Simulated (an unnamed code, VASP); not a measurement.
## Two plane-wave programs on PbO

```
Pb O
1.0
     3.97440    0.00000    0.00000
     0.00000    3.97440    0.00000
     0.00000    0.00000    4.92156
Pb O
2 2
Direct
  0.00000 0.50000 0.23510
  0.50000 0.00000 0.76490
  0.00000 0.00000 0.00000
  0.50000 0.50000 0.00000
```

Change from the starting cell: zz strain of -2 %, PAW files.

Alike in both runs: task electric field gradients; functional LDA; k mesh 7 × 7 × 6; occupations fermi-dirac, width 0.03 eV; no spin polarisation.

|  | VASP | unnamed code |
| --- | --- | --- |
| version | VASP 6.6.1 | unnamed code |
| potentials or method | VASP PAW LDA potentials, release 64 (Pb_d, O_h) | PAW with the unnamed code's default frozen-core files, scalar-relativistic |
| plane-wave cutoff (eV) | 1000 | 420 |
| valence electrons in the cell | 40 | 40 |

VASP gave:

| Quantity | Value |
| --- | --- |
| gap on the k mesh at the Fermi level (eV) | 1.46 |
| rms of the force components (eV/Å) | 0.103 |
| size of Vzz on the site where it differs most (V/Å²) | 217.8 |

Question: Which values does the unnamed code return?

Answer: gap on the k mesh at the Fermi level (eV): 1.48; rms of the force components (eV/Å): 0.075; size of Vzz on the site where it differs most (V/Å²): 206.2.

LDA's correlation is that of Perdew and Zunger in VASP and of Perdew and Wang (1992) in the unnamed code. Atom by atom the forces differ by 0.028 eV/Å (rms over components).

Spin-orbit coupling is off throughout.

Time and hardware:

- unnamed code: 6 s of wall time on 1 thread of an Arm Neoverse V1, started by `dft run input.yaml --threads 1 --pin off --max-ram 4096MiB --backend cpu --events-out ev --progress --plain --runs-dir out`.

Each time is that of a single run on a shared host, so it is rough. A run may also have computed things that aren't shown. The unnamed code was a development build.
